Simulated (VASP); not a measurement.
MnS, 2 atoms in the cell. It takes space group Fm-3m (No. 225, cubic). The conventional cell has a = 5.209 Å, b = 5.209 Å, c = 5.209 Å, α = 90.00°, β = 90.00°, γ = 90.00°. Within 3.4 Å of Mn (site symmetry m-3m) lie 6 S at 2.60 Å. Within 3.4 Å of S (site symmetry m-3m) lie 6 Mn at 2.60 Å. 

| Quantity | Value |
| --- | --- |
| Program | VASP 6.6.1 |
| Task | single point |
| Functional | PBE |
| Potentials or basis | VASP PAW PBE potentials, release 64 (Mn_pv, S) |
| Cutoff | 500 eV |
| k mesh | 7 × 7 × 7 |
| Occupations | fermi-dirac, width 0.1 eV |
| Spin | collinear spin, ferromagnetic start |
| Starting moments | [5.2, 0.0] μB |
| Hubbard terms | Mn d U = 8.0 eV |
| Dipole correction | no |
| Further INCAR settings | ALGO = Normal; EDIFF = 1e-06; NBANDS = 20 |

Potentials or basis: VASP PAW PBE potentials, release 64 (Mn_pv, S).

The run is started by

```console
$ cat potpaw_PBE.64/Mn_pv/POTCAR potpaw_PBE.64/S/POTCAR > POTCAR
$ mpirun -np 1 vasp_std > vasp.out
```

Hardware: 1 thread of Intel Xeon 8481C, on a shared host.

How long does it take, and how much memory?

Wall time 42 s on 1 thread of Intel Xeon 8481C, on a shared host, peak memory 0.18 GiB. Counts: scf iterations 15, k points 20.
